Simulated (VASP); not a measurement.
## SiTe: vibrations by perturbation theory with PBE

Crystal: SiTe.

```
Si Te
1.0
     3.76795    0.00000    0.00000
     0.00000    3.76795    0.00000
     0.00000    0.00000    3.76795
Si Te
1 1
Direct
  0.00000 0.00000 0.00000
  0.50000 0.50000 0.50000
```

```json
{"Program": "VASP 6.6.1", "Task": "vibrations by perturbation theory", "Functional": "PBE", "Potentials or basis": "VASP PAW PBE potentials, release 64 (Si, Te)", "Cutoff": "500 eV", "k mesh": "7 × 7 × 7", "Occupations": "fermi-dirac, width 0.05 eV", "Spin": "no spin polarisation", "Dipole correction": "no", "Further INCAR settings": "ALGO = Normal; EDIFF = 1e-08; NBANDS = 12; IBRION = 8; NSW = 1"}
```

```
Highest phonon frequency at Γ, LO-TO splitting left out : 0 cm⁻¹
Most unstable mode                                      : 149i cm⁻¹
```

Phonon frequencies in cm⁻¹ (negative: imaginary):
| q point | frequencies |
| --- | --- |
| (0.000, 0.000, 0.000) | -149 -149 -149 0 0 0 |

Wall time 63 s on 1 thread of Intel Xeon 8481C, with other jobs on the host, peak memory 0.22 GiB.

Caveat: the cell stands under pressure or tension, which shifts response properties; some modes are imaginary.
